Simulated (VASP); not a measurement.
Hg:

```
CELL_PARAMETERS angstrom
0.00000 2.25955 2.25955
2.25955 0.00000 2.25955
2.25955 2.25955 0.00000
ATOMIC_POSITIONS crystal
Hg 0.00000 0.00000 0.00000
```

* Program: VASP 6.6.1
* Task: relaxation of cell and atoms
* Functional: PBE
* Potentials or basis: VASP PAW PBE potentials, release 64 (Hg)
* Cutoff: 500 eV
* k mesh: 12 × 12 × 12
* Occupations: fermi-dirac, width 0.1 eV
* Spin: no spin polarisation

At the start: pressure 6.0 GPa; volume 23.07 Å³/atom.

Problem. Where does the relaxation end?

Solution. Over 6 steps the energy falls by 89.2 meV/atom and the volume is 32.11 Å³/atom (+39.2 %); space group Fm-3m (No. 225, to 0.1 Å) before and after.

Step by step:
| step | energy change (eV) | largest force (eV/Å) | pressure (GPa) | volume (Å³) |
| --- | --- | --- | --- | --- |
| 1 | 0.0000 | 0.0000 | 6.01 | 23.07 |
| 2 | -0.0657 | 0.0000 | 1.68 | 26.09 |
| 3 | -0.0767 | 0.0000 | 0.88 | 27.56 |
| 4 | -0.0880 | 0.0000 | 0.30 | 30.68 |
| 5 | -0.0718 | 0.0000 | -0.88 | 37.59 |
| 6 | -0.0892 | 0.0000 | -0.03 | 32.11 |

Final structure:
```
Hg
1.0
     0.00000    2.52280    2.52280
     2.52280    0.00000    2.52280
     2.52280    2.52280    0.00000
Hg
1
Direct
  0.00000 0.00000 0.00000
```

Caveat: the volume moved by over 15 % at a fixed basis, so the end points are rough.

Time and hardware: the PBE cell relaxation behind this took 27 s of wall time on 4 MPI ranks of Intel Xeon Platinum 8559C (Emerald Rapids). Launch command: `mpirun -np 4 vasp_std > vasp.out`. The host was shared, so the time is rough.
